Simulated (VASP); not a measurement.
# HfB (Fm-3m) in VASP: further runs, part 2 of 2

VASP 6.6.1.

### 3 Single point, r2SCAN+D3(BJ) (13.94 Å³/atom)

This run uses another cell than the first one, of 13.94 Å³/atom.

POSCAR reads:

```
HfB
1.0
    0.0000000000      2.4067657283      2.4067657283
    2.4067657283      0.0000000000      2.4067657283
    2.4067657283      2.4067657283      0.0000000000
Hf B
1 1
Direct
    0.5000000000      0.5000000000      0.5000000000
    0.0000000000      0.0000000000      0.0000000000
```

INCAR.step1 reads:

```
SYSTEM = HfB
PREC = Accurate
ENCUT = 550
ISMEAR = 0
SIGMA = 0.05
LREAL = .False.
LASPH = .True.
NELM = 120
NBANDS = 14
GGA = PE
ALGO = Normal
EDIFF = 1E-5
LWAVE = .True.
LCHARG = .False.
GGA_COMPAT = .False.
```

INCAR.step2 reads:

```
SYSTEM = HfB
PREC = Accurate
ENCUT = 550
EDIFF = 1E-6
ISMEAR = 0
SIGMA = 0.05
LREAL = .False.
LASPH = .True.
NELM = 120
ALGO = Normal
ISIF = 2
LWAVE = .False.
LCHARG = .False.
METAGGA = R2SCAN
LMIXTAU = .True.
IVDW = 12
VDW_S6 = 1.0
VDW_S8 = 0.78981345
VDW_A1 = 0.49484001
VDW_A2 = 5.73083694
NBANDS = 14
ISTART = 1
GGA_COMPAT = .False.
```

KPOINTS reads:

```
Automatic mesh
0
Gamma
  8 8 8
  0 0 0
```

Potentials or basis: VASP PAW PBE potentials, release 64 (Hf_pv, B).

On the command line:

```sh
$ cat potpaw_PBE.64/Hf_pv/POTCAR potpaw_PBE.64/B/POTCAR > POTCAR
$ cp INCAR.step1 INCAR
$ mpirun -np 1 vasp_std > vasp.out
$ cp INCAR.step2 INCAR
$ mpirun -np 1 vasp_std > vasp.out
```

Wall time 54 s (1 thread of Intel Xeon (Emerald Rapids), shared host); peak memory 0.18 GiB.

The run converged. Its results:

| Property | Result |
| --- | --- |
| Free energy | -53.7670 eV |
| Pressure | -0.8 GPa |
| Band gap on the k mesh | zero (an odd number of electrons rules out a gap without spin polarisation) |
| Dispersion energy per atom | -0.167 eV |

Levels at points of the mesh, in eV from the Fermi level:
```csv
k point,band 4,band 5,band 6,band 7,band 8,band 9,band 10,band 11
"(0.00, 0.00, 0.00)",-9.83,2.26,2.26,2.26,3.73,3.73,3.73,3.85
"(0.50, 0.00, 0.00)",-5.02,-4.91,-1.29,-1.29,6.06,6.06,6.99,8.06
"(0.50, 0.50, 0.00)",-6.97,-1.52,-0.79,1.96,1.96,5.58,7.24,7.24
```

Caveat: three body term missing; the PAW data sets were made with another functional, which shifts forces and pressure a little; spin-orbit coupling is left out, which moves the levels of the heavy elements; an odd number of electrons without spin polarisation forces a metal; a magnetic or distorted state may lie lower.

### 4 Single point, r2SCAN (14.05 Å³/atom)

POSCAR reads:

```
HfB
1.0
    0.0000000000      2.4131165516      2.4131165516
    2.4131165516      0.0000000000      2.4131165516
    2.4131165516      2.4131165516      0.0000000000
Hf B
1 1
Direct
    0.5000000000      0.5000000000      0.5000000000
    0.0000000000      0.0000000000      0.0000000000
```

INCAR.step1 reads:

```
PREC     = Accurate       # precision mode
ENCUT    = 550            # plane-wave cutoff, eV
ISMEAR   = 0              # smearing method
SIGMA    = 0.05           # smearing width, eV
LREAL    = F              # projectors in reciprocal space
LASPH    = T              # aspherical terms in the spheres
NELM     = 120            # most SCF steps
NBANDS   = 14             # bands
GGA      = PE             # functional
ALGO     = Normal         # electronic algorithm
EDIFF    = 1E-5           # SCF threshold, eV
LWAVE    = T              # write WAVECAR
LCHARG   = F              # write CHGCAR
GGA_COMPAT= F
```

INCAR.step2 reads:

```
PREC     = Accurate       # precision mode
ENCUT    = 550            # plane-wave cutoff, eV
EDIFF    = 1E-6           # SCF threshold, eV
ISMEAR   = 0              # smearing method
SIGMA    = 0.05           # smearing width, eV
LREAL    = F              # projectors in reciprocal space
LASPH    = T              # aspherical terms in the spheres
NELM     = 120            # most SCF steps
ALGO     = Normal         # electronic algorithm
ISIF     = 2              # what is computed and relaxed
LWAVE    = F              # write WAVECAR
LCHARG   = F              # write CHGCAR
METAGGA  = R2SCAN         # meta-GGA
LMIXTAU  = T            
NBANDS   = 14             # bands
ISTART   = 1            
GGA_COMPAT= F
```

KPOINTS reads:

```
regular mesh
0
Gamma
  8 8 8
```

On the command line:

```sh
$ cat potpaw_PBE.64/Hf_pv/POTCAR potpaw_PBE.64/B/POTCAR > POTCAR
$ cp INCAR.step1 INCAR
$ mpirun -np 1 vasp_std > vasp.out
$ cp INCAR.step2 INCAR
$ mpirun -np 1 vasp_std > vasp.out
```

Run time: 56 s. Hardware: 1 thread of Intel Xeon 8481C, shared host; peak memory 0.17 GiB.

Results (log left out):

```
Free energy            : -53.4340 eV
Pressure               : -0.3 GPa
Band gap on the k mesh : zero (an odd number of electrons rules out a gap without spin polarisation)
```

Levels at points of the mesh, in eV from the Fermi level:
```
           k point  band 4  band 5  band 6  band 7  band 8  band 9  band 10  band 11
(0.00, 0.00, 0.00)   -9.80    2.25    2.25    2.25    3.71    3.71     3.71     3.82
(0.50, 0.00, 0.00)   -5.04   -4.88   -1.28   -1.28    6.01    6.01     6.93     8.01
(0.50, 0.50, 0.00)   -6.95   -1.53   -0.78    1.93    1.93    5.53     7.17     7.17
```

Caveat: the PAW data sets were made with another functional, which shifts forces and pressure a little; spin-orbit coupling is left out, which moves the levels of the heavy elements; an odd number of electrons without spin polarisation forces a metal; a magnetic or distorted state may lie lower.

### 5 Single point, PBE, non-collinear spin, zero start, spin-orbit coupling

This run uses another cell than the first one, of 12.33 Å³/atom.

INCAR reads:

```
  PREC = Accurate
  ENCUT = 500
  EDIFF = 1E-6
  ISMEAR = 0
  SIGMA = 0.05
  LREAL = F
  LASPH = T
  NELM = 200
  ALGO = Normal
  ISIF = 2
  LWAVE = F
  LCHARG = F
  MAGMOM = 0 0 0 0 0 0
  LORBIT = 11
  LSORBIT = T
  GGA_COMPAT = F
  LORBMOM = T
  LMAXMIX = 4
  GGA = PE
  NBANDS = 25
```

KPOINTS reads:

```
Automatic mesh
0
Gamma
  8 8 8
```

POSCAR reads:

```
HfB
1.0
    0.0000000000      2.3100005622      2.3100005622
    2.3100005622      0.0000000000      2.3100005622
    2.3100005622      2.3100005622      0.0000000000
Hf B
1 1
Direct
    0.5000000000      0.5000000000      0.5000000000
    0.0000000000      0.0000000000      0.0000000000
```

On the command line:

```sh
$ cat potpaw_PBE.64/Hf_pv/POTCAR potpaw_PBE.64/B/POTCAR > POTCAR
$ mpirun -np 1 vasp_ncl > vasp.out
```

Wall time 39 s (1 thread of Intel Xeon 8481C, shared host); peak memory 0.21 GiB.

It converged, with:

```
Free energy                                           : -17.8191 eV
Pressure                                              : 30.3 GPa
Net moment                                            : 0.00 μB per cell
Valence electrons inside the program's atomic spheres : Hf 8.95; B 1.95
```

Moments on the atoms (μB; x, y, z):
```
Hf  0.00 0.00 0.00
B   0.00 0.00 0.00
```

Caveat: the cell stands under pressure.

### 6 Single point, r2SCAN+D3(BJ) (14.50 Å³/atom)

This run uses another cell than the first one, of 14.50 Å³/atom.

POSCAR reads:

```
HfB
1.0
    0.0000000000      2.4384373304      2.4384373304
    2.4384373304      0.0000000000      2.4384373304
    2.4384373304      2.4384373304      0.0000000000
Hf B
1 1
Direct
    0.5000000000      0.5000000000      0.5000000000
    0.0000000000      0.0000000000      0.0000000000
```

INCAR.step1 reads:

```
SYSTEM = HfB
  ALGO = Normal
  EDIFF = 1E-5
  ENCUT = 550
  GGA = PE
  GGA_COMPAT = .False.
  ISMEAR = 0
  LASPH = .True.
  LCHARG = .False.
  LREAL = .False.
  LWAVE = .True.
  NBANDS = 14
  NELM = 120
  PREC = Accurate
  SIGMA = 0.05
```

INCAR.step2 reads:

```
SYSTEM = HfB
  ALGO = Normal
  EDIFF = 1E-6
  ENCUT = 550
  GGA_COMPAT = .False.
  ISIF = 2
  ISMEAR = 0
  ISTART = 1
  IVDW = 12
  LASPH = .True.
  LCHARG = .False.
  LMIXTAU = .True.
  LREAL = .False.
  LWAVE = .False.
  METAGGA = R2SCAN
  NBANDS = 14
  NELM = 120
  PREC = Accurate
  SIGMA = 0.05
  VDW_A1 = 0.49484001
  VDW_A2 = 5.73083694
  VDW_S6 = 1.0
  VDW_S8 = 0.78981345
```

KPOINTS reads:

```
k-points
0
Gamma
  8 8 8
  0 0 0
```

Potentials or basis: VASP PAW PBE potentials, release 64 (Hf_pv, B).

On the command line:

```sh
$ cat potpaw_PBE.64/Hf_pv/POTCAR potpaw_PBE.64/B/POTCAR > POTCAR
$ cp INCAR.step1 INCAR
$ mpirun -np 1 vasp_std > vasp.out
$ cp INCAR.step2 INCAR
$ mpirun -np 1 vasp_std > vasp.out
```

Wall time 84 s (1 thread of Intel Xeon (Emerald Rapids), shared host); peak memory 0.18 GiB.

Results (log left out):

```
Free energy                : -53.7384 eV
Pressure                   : -7.3 GPa
Band gap on the k mesh     : zero (an odd number of electrons rules out a gap without spin polarisation)
Dispersion energy per atom : -0.160 eV
```

Levels at points of the mesh, in eV from the Fermi level:
```csv
k point,band 3,band 4,band 5,band 6,band 7,band 8,band 9,band 10,band 11,band 12
"(0.00, 0.00, 0.00)",-30.35,-9.68,2.22,2.22,2.22,3.63,3.63,3.63,3.70,3.70
"(0.50, 0.00, 0.00)",-30.39,-5.11,-4.78,-1.23,-1.23,5.81,5.81,6.68,7.85,12.84
"(0.50, 0.50, 0.00)",-30.49,-6.86,-1.58,-0.70,1.85,1.85,5.35,6.92,6.92,7.95
```

Caveat: three body term missing; the cell stands under tension; the PAW data sets were made with another functional, which shifts forces and pressure a little; spin-orbit coupling is left out, which moves the levels of the heavy elements; an odd number of electrons without spin polarisation forces a metal; a magnetic or distorted state may lie lower.

### 7 Overview

| level | spin | cell | cutoff (eV) | gap on the mesh (eV) | pressure (GPa) |
| --- | --- | --- | --- | --- | --- |
| r2SCAN | off | a = 3.411 Å, angles 60.0°, 2 atoms | 550 | none | -0.1 |
| r2SCAN+D3(BJ) | off | a = 3.404 Å, angles 60.0°, 2 atoms | 550 | none | -0.8 |
| r2SCAN | off | a = 3.413 Å, angles 60.0°, 2 atoms | 550 | none | -0.3 |
| PBE | non-collinear, zero start, SOC | a = 3.267 Å, angles 60.0°, 2 atoms | 500 | - | 30.3 |
| r2SCAN+D3(BJ) | off | a = 3.448 Å, angles 60.0°, 2 atoms | 550 | none | -7.3 |

Alike in all rows: task single point; potentials or basis VASP PAW PBE potentials, release 64 (Hf_pv, B); k mesh 8 × 8 × 8; smearing gaussian 0.05 eV.

Caveats: the PAW data sets were made with another functional, which shifts forces and pressure a little (at least some runs); spin-orbit coupling is left out, which moves the levels of the heavy elements (at least some runs); an odd number of electrons without spin polarisation forces a metal (at least some runs); a magnetic or distorted state may lie lower (at least some runs); three body term missing (at least some runs); the cell stands under pressure (at least some runs); the cell stands under tension (at least some runs).

Total energies depend on the potentials used, so only differences within one code and one set of settings carry meaning.
